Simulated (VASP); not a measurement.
A run of VASP 6.6.1 is set up as follows.

Contents of INCAR:

```
PREC = Accurate
ENCUT = 520
EDIFF = 1E-6
ISMEAR = 0
SIGMA = 0.05
LREAL = False
LASPH = True
NELM = 100
ALGO = Normal
ISIF = 2
LWAVE = False
LCHARG = False
GGA = PE
NBANDS = 16
```

File KPOINTS:

```
Automatic mesh
0
Gamma
  9 9 9
```

The input POSCAR:

```
Mg2NCl
1.0
    1.6786438596      0.9899238169      6.0029770000
   -1.6426893726      0.9276488188      6.0029770000
   -0.0359544869     -1.9175726357      6.0029770000
Mg N Cl
2 1 1
Direct
    0.2228150000      0.2228150000      0.2228150000
    0.7771850000      0.7771850000      0.7771850000
    0.5000000000      0.5000000000      0.5000000000
    0.0000000000      0.0000000000      0.0000000000
```

Potentials or basis: VASP PAW PBE potentials, release 64 (Mg, N, Cl).

Command:

```bash
$ cat potpaw_PBE.64/Mg/POTCAR potpaw_PBE.64/N/POTCAR potpaw_PBE.64/Cl/POTCAR > POTCAR
$ mpirun -np 1 vasp_std > vasp.out
```

**Question.** What does it give for the pressure?

**Answer.** -0.3 GPa.

**Question.** What does it give for the band gap on the k mesh?

**Answer.** 2.10 eV.

**Question.** Estimate the largest force.

**Answer.** 0.058 eV/Å.

Stress tensor (GPa, compression positive):
```
-0.37 -3.02  0.55
-3.02 -0.20  0.06
 0.55  0.06 -0.32
```

Caveat: the cell differs from its parent crystal (strain +0.0375 x Voigt [0, 0, 0, 0, 0, 1]). A k mesh can miss the band edges.

Timing: the PBE single point behind this (4 atoms in its input) took 7 min on one MPI rank of Intel Xeon 6975P-C (Granite Rapids). The host was shared with other jobs, which can slow a run.
